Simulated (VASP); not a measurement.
# Ca4AlO (P4/mmm) in VASP: relaxation of cell and atoms with PBE

Aim: the relaxation of cell and atoms of Ca4AlO with PBE.

Program: VASP 6.6.1. These are calculated values, not measurements. Logs are shortened: lines on timing, memory, paths and dates and some standing lists are left out, and cuts for length are marked.

**1. The cell of the first run**

Symmetry: P4/mmm, No. 123, tetragonal system. The conventional cell has a = 4.490 Å, b = 4.490 Å, c = 8.974 Å, α = 90.00°, β = 90.00°, γ = 90.00°. Ca (site symmetry 4mm) has 1 O at 2.89 Å and 5 Ca at 3.20 to 3.66 Å and 4 Al at 3.55 Å within 3.8 Å. Within 3.0 Å of Ca (site symmetry mmm) lie 2 O at 2.25 Å. Al (site symmetry 4/mmm) has 8 Ca at 3.55 Å and 4 Al at 4.49 Å within 4.7 Å. O (site symmetry 4/mmm) has 6 Ca at 2.25 to 2.89 Å within 3.0 Å.

The cell was generated, and may not be a known phase.

**2. Relaxation of cell and atoms, PBE**

File INCAR:

```
  PREC = Accurate
  ENCUT = 600
  EDIFF = 1E-6
  ISMEAR = 0
  SIGMA = 0.1
  LREAL = False
  LASPH = True
  NELM = 80
  ALGO = Normal
  ISIF = 3
  LWAVE = False
  LCHARG = False
  GGA = PE
  IBRION = 2
  NSW = 100
  EDIFFG = -0.01
```

File KPOINTS:

```
regular mesh
0
Gamma
  8 8 4
```

File POSCAR:

```
Ca4AlO
1.0
    4.4900694963      0.0000000000      0.0000000000
    0.0000000000      4.4900694963      0.0000000000
    0.0000000000      0.0000000000      8.9740699861
Ca Al O
4 1 1
Direct
    0.0000000000      0.0000000000      0.6781198325
    0.0000000000      0.0000000000      0.3218801675
    0.5000000000      0.0000000000      0.0000000000
    0.0000000000      0.5000000000      0.0000000000
    0.5000000000      0.5000000000      0.5000000000
    0.0000000000      0.0000000000      0.0000000000
```

Potentials or basis: VASP PAW PBE potentials, release 64 (Ca_sv, Al, O).

Started as:

```bash
$ cat potpaw_PBE.64/Ca_sv/POTCAR potpaw_PBE.64/Al/POTCAR potpaw_PBE.64/O/POTCAR > POTCAR
$ mpirun -np 1 vasp_std > vasp.out
```

OUTCAR:

```text
PREC = Accurate
   ENCUT = 600
   EDIFF = 1E-6
   ISMEAR = 0
   LREAL = False
   LASPH = True
   NELM = 80
   ISIF = 3
   GGA = PE
   IBRION = 2
   NSW = 100
   EDIFFG = -0.01

 ion  position               nearest neighbor table
   1  0.000  0.000  0.678-
   2  0.000  0.000  0.322-
   3  0.500  0.000  0.000-   6 2.25   6 2.25   4 3.17   4 3.17   4 3.17   4 3.17
   4  0.000  0.500  0.000-   6 2.25   6 2.25   3 3.17   3 3.17   3 3.17   3 3.17
   5  0.500  0.500  0.500-
   6  0.000  0.000  0.000-   3 2.25   4 2.25   4 2.25   3 2.25

  LATTYP: Found a simple tetragonal cell.
 ALAT       =     4.4900694963
 C/A-ratio  =     1.9986483491

  Lattice vectors:

 A1 = (   4.4900694963,   0.0000000000,   0.0000000000)
 A2 = (   0.0000000000,   4.4900694963,   0.0000000000)
 A3 = (   0.0000000000,   0.0000000000,   8.9740699861)

Analysis of symmetry for initial positions (statically):
=====================================================================
 Subroutine PRICEL returns:
 Original cell was already a primitive cell.

 Routine SETGRP: Setting up the symmetry group for a
 simple tetragonal supercell.

 Subroutine GETGRP returns: Found 16 space group operations
 (whereof 16 operations were pure point group operations)
 out of a pool of 16 trial point group operations.

The static configuration has the point symmetry D_4h.

Analysis of symmetry for dynamics (positions and initial velocities):
=====================================================================
 Subroutine PRICEL returns:
 Original cell was already a primitive cell.

 Routine SETGRP: Setting up the symmetry group for a
 simple tetragonal supercell.

 Subroutine GETGRP returns: Found 16 space group operations
 (whereof 16 operations were pure point group operations)
 out of a pool of 16 trial point group operations.

The dynamic configuration has the point symmetry D_4h.

 Subroutine INISYM returns: Found 16 space group operations
 (whereof 16 operations are pure point group operations),
 and found     1 'primitive' translations

----------------------------------------------------------------------------------------

                                     Primitive cell

  volume of cell :     180.9237

  direct lattice vectors                    reciprocal lattice vectors
     4.490069496  0.000000000  0.000000000     0.222713702  0.000000000  0.000000000
     0.000000000  4.490069496  0.000000000     0.000000000  0.222713702  0.000000000
     0.000000000  0.000000000  8.974069986     0.000000000  0.000000000  0.111432160

  length of vectors
     4.490069496  4.490069496  8.974069986     0.222713702  0.222713702  0.111432160

  position of ions in fractional coordinates (direct lattice)
     0.000000000  0.000000000  0.678119833
     0.000000000  0.000000000  0.321880167
     0.500000000  0.000000000  0.000000000
     0.000000000  0.500000000  0.000000000
     0.500000000  0.500000000  0.500000000
     0.000000000  0.000000000  0.000000000

  ion indices of the primitive-cell ions
   primitive index   ion index
                 1           1
                 2           2
                 3           3
                 4           4
                 5           5
                 6           6

----------------------------------------------------------------------------------------

 KPOINTS: regular mesh

Automatic generation of k-mesh.
 Grid dimensions read from file:
 generate k-points for:    8    8    4

 Generating k-lattice:

  Cartesian coordinates                     Fractional coordinates (reciprocal lattice)
     0.027839213  0.000000000  0.000000000     0.125000000  0.000000000  0.000000000
     0.000000000  0.027839213  0.000000000     0.000000000  0.125000000  0.000000000
     0.000000000  0.000000000  0.027858040     0.000000000  0.000000000  0.250000000

  Length of vectors
     0.027839213  0.027839213  0.027858040

  Shift w.r.t. Gamma in fractional coordinates (k-lattice)
     0.000000000  0.000000000  0.000000000

 Subroutine IBZKPT returns following result:
 ===========================================

 Found     45 irreducible k-points:

 Following reciprocal coordinates:
            Coordinates               Weight
  0.000000  0.000000  0.000000      1.000000
  0.125000  0.000000  0.000000      4.000000
  0.250000  0.000000  0.000000      4.000000
  0.375000  0.000000  0.000000      4.000000
  0.500000  0.000000  0.000000      2.000000
  0.125000  0.125000  0.000000      4.000000
[... 16 lines left out ...]
  0.375000  0.125000  0.250000     16.000000
  0.500000  0.125000  0.250000      8.000000
 [... further k-points ...]
   k-points           NKPTS =     45   k-points in BZ     NKDIM =     45   number of bands    NBANDS=     29
   number of dos      NEDOS =    301   number of ions     NIONS =      6
   total plane-waves  NPLWV =  93312
   dimension x,y,z NGX =    36 NGY =   36 NGZ =   72
   dimension x,y,z NGXF=    72 NGYF=   72 NGZF=  144
   ions per type =               4   1   1
   NGX,Y,Z   is equivalent  to a cutoff of  13.33, 13.33, 13.34 a.u.
   NGXF,Y,Z  is equivalent  to a cutoff of  26.66, 26.66, 26.68 a.u.
 SYSTEM =  unknown system
   PREC   = accura    normal or accurate (medium, high low for compatibility)
   ISTART =      0    job   : 0-new  1-cont  2-samecut
   ICHARG =      2    charge: 1-file 2-atom 10-const
   ISPIN  =      1    spin polarized calculation?
   LNONCOLLINEAR =      F non collinear calculations
   LSORBIT =      F    spin-orbit coupling
   LASPH  =      T    aspherical Exc in radial PAW
   ENCUT  =  600.0 eV  44.10 Ry    6.64 a.u.   8.97  8.97 17.92*2*pi/ulx,y,z
   NELM   =     80;   NELMIN=  2; NELMDL= -5     # of ELM steps
   EDIFF  = 0.1E-05   stopping-criterion for ELM
   LREAL  =      F    real-space projection
   EDIFFG = -.1E-01   stopping-criterion for IOM
   NSW    =    100    number of steps for IOM
   IBRION =      2    ionic relax: 0-MD 1-quasi-New 2-CG
   NFREE  =      1    steps in history (QN), initial steepest desc. (CG)
   ISIF   =      3    stress and relaxation
   ISYM   =      2    0-nonsym 1-usesym 2-fastsym
   POTIM  = 0.5000    time-step for ionic-motion
   TEBEG  =    0.0;   TEEND  =   0.0 temperature during run
   PSTRESS=    0.0 pullay stress
   NELECT =      49.0000    total number of electrons
   NUPDOWN=      -1.0000    fix difference up-down
   EMIN   =  10.00;   EMAX   =-10.00  energy-range for DOS
   EFERMI =   0.00;   METHOD = LEGACY
   ISMEAR =     0;   SIGMA  =   0.10  broadening in eV -4-tet -1-fermi 0-gaus
   EFERMI_NEDOS =   21; number of points for ismear=-14 and -15
   IALGO  =     38    algorithm
   IMIX   =      4    mixing-type and parameters
     AMIX     =   0.40;   BMIX     =  1.00
     AMIX_MAG =   1.60;   BMIX_MAG =  1.00
  volume/ion in A,a.u.               =      30.15       203.49
  Fermi-wavevector in a.u.,A,eV,Ry     =   1.059193  2.001584 15.264230  1.121889
  Thomas-Fermi vector in A             =   2.194529
   LORBIT       =      0    0 simple, 1 ext, 2 COOP (PROOUT), +10 PAW based schemes
   GGA     = PE    functional components
   LHFCALC =     F    Hartree Fock is set to
   AEXX    =    0.0000 exact exchange contribution
   IVDW    =     0    specifies the selected vdW correction
   LEPSILON=     F    determine dielectric tensor
   LRPA    =     F    only Hartree local field effects (RPA)
 conjugate gradient relaxation of ions
 non-spin polarized calculation
 Gauss-broadening in eV      SIGMA  =   0.10
  energy-cutoff  :      600.00
  volume of cell :      180.92
 maximum number of plane-waves:      6076
 NGX is ok and might be reduce to    36

--------------------------------------- Ionic step        1  -------------------------------------------

 number of electron      48.9999993 magnetization

 Free energy of the ion-electron system (eV)
  ---------------------------------------------------
  ext. energy  EPLUGINS =         0.00000000
  ---------------------------------------------------
  free energy    TOTEN  =       -20.37313686 eV

  energy without entropy =      -20.35354648  energy(sigma->0) =      -20.36334167

------------------------ aborting loop because EDIFF is reached ----------------------------------------

  FORCE on cell =-STRESS in cart. coord.  units (eV):
  Direction    XX          YY          ZZ          XY          YZ          ZX
  --------------------------------------------------------------------------------------
  -------------------------------------------------------------------------------------
  Total       -0.3370511     -0.3370511      0.8533908      0.0000000      0.0000000      0.0000000
  in kB       -2.9847692     -2.9847692      7.5572354      0.0000000      0.0000000      0.0000000
  external PRESSURE =       0.5292323 kB  Pullay stress =       0.0000000 kB
[... 101 lines left out ...]
  FREE ENERGIE OF THE ION-ELECTRON SYSTEM (eV)
  ---------------------------------------------------
  free  energy   TOTEN  =       -20.3846206469 eV

  energy  without entropy=      -20.3657705487  energy(sigma->0) =      -20.37519560

[... ionic steps 4 to 9 ...]

--------------------------------------- Ionic step       10  -------------------------------------------

 number of electron      49.0000000 magnetization

------------------------ aborting loop because EDIFF is reached ----------------------------------------

  FORCE on cell =-STRESS in cart. coord.  units (eV):
  Direction    XX          YY          ZZ          XY          YZ          ZX
  --------------------------------------------------------------------------------------
  -------------------------------------------------------------------------------------
  Total       -0.0445646     -0.0445646      0.0238358      0.0000000      0.0000000      0.0000000
  in kB       -0.3876301     -0.3876301      0.2073277      0.0000000      0.0000000      0.0000000
  external PRESSURE =      -0.1893108 kB  Pullay stress =       0.0000000 kB
[... 65 lines left out ...]
  energy  without entropy=      -20.3692352339  energy(sigma->0) =      -20.37866812

--------------------------------------- Ionic step       12  -------------------------------------------

 number of electron      49.0000000 magnetization

 Free energy of the ion-electron system (eV)
  ---------------------------------------------------
  ext. energy  EPLUGINS =         0.00000000
  ---------------------------------------------------
  free energy    TOTEN  =       -20.38810424 eV

  energy without entropy =      -20.36925226  energy(sigma->0) =      -20.37867825

 E-fermi :   2.7234     XC(G=0):  -8.1668

 val. band max:        2.7219857239   @ k =   0.1250   0.1250   0.2500
 cond. band min:       2.7367918243   @ k =   0.1250   0.1250   0.2500
 fundamental gap:      0.0148061004
 Fermi energy:         2.7233726762

 k-point     1 :       0.0000    0.0000    0.0000
  band No.  band energies     occupation
      1     -39.5343      2.00000
      2     -39.5160      2.00000
      3     -38.7918      2.00000
      4     -38.6501      2.00000
      5     -20.6769      2.00000
      6     -20.5068      2.00000
[... 757 lines left out ...]
     28       3.7670      0.00000
     29       4.1464      0.00000

 [... further k-points ...]

------------------------ aborting loop because EDIFF is reached ----------------------------------------

  FORCE on cell =-STRESS in cart. coord.  units (eV):
  Direction    XX          YY          ZZ          XY          YZ          ZX
  --------------------------------------------------------------------------------------
  -------------------------------------------------------------------------------------
  Total        0.0173093      0.0173093     -0.0283655      0.0000000      0.0000000     -0.0000000
  in kB        0.1502719      0.1502719     -0.2462576      0.0000000      0.0000000     -0.0000000
  external PRESSURE =       0.0180954 kB  Pullay stress =       0.0000000 kB
[... 21 lines left out ...]
  FREE ENERGIE OF THE ION-ELECTRON SYSTEM (eV)
  ---------------------------------------------------
  free  energy   TOTEN  =       -20.3881042386 eV

  energy  without entropy=      -20.3692522590  energy(sigma->0) =      -20.37867825

 reached required accuracy - stopping structural energy minimisation
```

Run time: 33 min. Hardware: 1 thread of Intel Xeon Platinum 8259CL at 2.50GHz (Skylake/Cascade Lake), shared host; peak memory 0.49 GiB.

What came out:

* Free energy: -20.3881 eV
* Relaxed volume: 30.76 Å³/atom
* Relaxed cell: a = 4.464 Å, b = 4.464 Å, c = 9.259 Å, α = 90.00°, β = 90.00°, γ = 90.00°
* Space group after relaxing (to 0.1 Å): P4/mmm (No. 123)
* Energy gained by relaxing: 2.5 meV/atom
* Ionic steps: 12
* Pressure after relaxing: 0.0 GPa
* Largest force after relaxing: 0.009 eV/Å
* Band gap on the k mesh: zero (an odd number of electrons rules out a gap without spin polarisation)

Forces on the atoms (eV/Å):
```
Ca   0.000  0.000 -0.009
Ca   0.000  0.000  0.009
Ca   0.000  0.000  0.000
Ca   0.000  0.000  0.000
Al   0.000  0.000  0.000
O    0.000  0.000  0.000
```

Step by step:
```tsv
step	energy change (eV)	largest force (eV/Å)	pressure (GPa)	volume (Å³)
1	0.0000	0.1194	0.05	180.92
2	-0.0073	0.0586	0.15	181.18
3	-0.0115	0.0542	0.36	181.66
4	-0.0118	0.0333	0.32	181.57
5	-0.0141	0.0447	0.02	183.78
6	-0.0141	0.0457	0.00	184.02
7	-0.0141	0.0482	-0.08	184.48
8	-0.0141	0.0466	-0.03	184.14
9	-0.0141	0.0462	-0.03	184.09
10	-0.0145	0.0376	-0.02	184.20
11	-0.0150	0.0115	0.00	184.52
12	-0.0150	0.0090	0.00	184.55
```

Final structure:
```yaml
crystal:
  lattice:
    - [4.46444, 0.00000, 0.00000]
    - [0.00000, 4.46444, 0.00000]
    - [0.00000, 0.00000, 9.25927]
  atoms:
    - { symbol: Ca, position: [0.00000, 0.00000, 0.67851] }
    - { symbol: Ca, position: [0.00000, 0.00000, 0.32149] }
    - { symbol: Ca, position: [0.50000, 0.00000, 0.00000] }
    - { symbol: Ca, position: [0.00000, 0.50000, 0.00000] }
    - { symbol: Al, position: [0.50000, 0.50000, 0.50000] }
    - { symbol: O, position: [0.00000, 0.00000, 0.00000] }
```
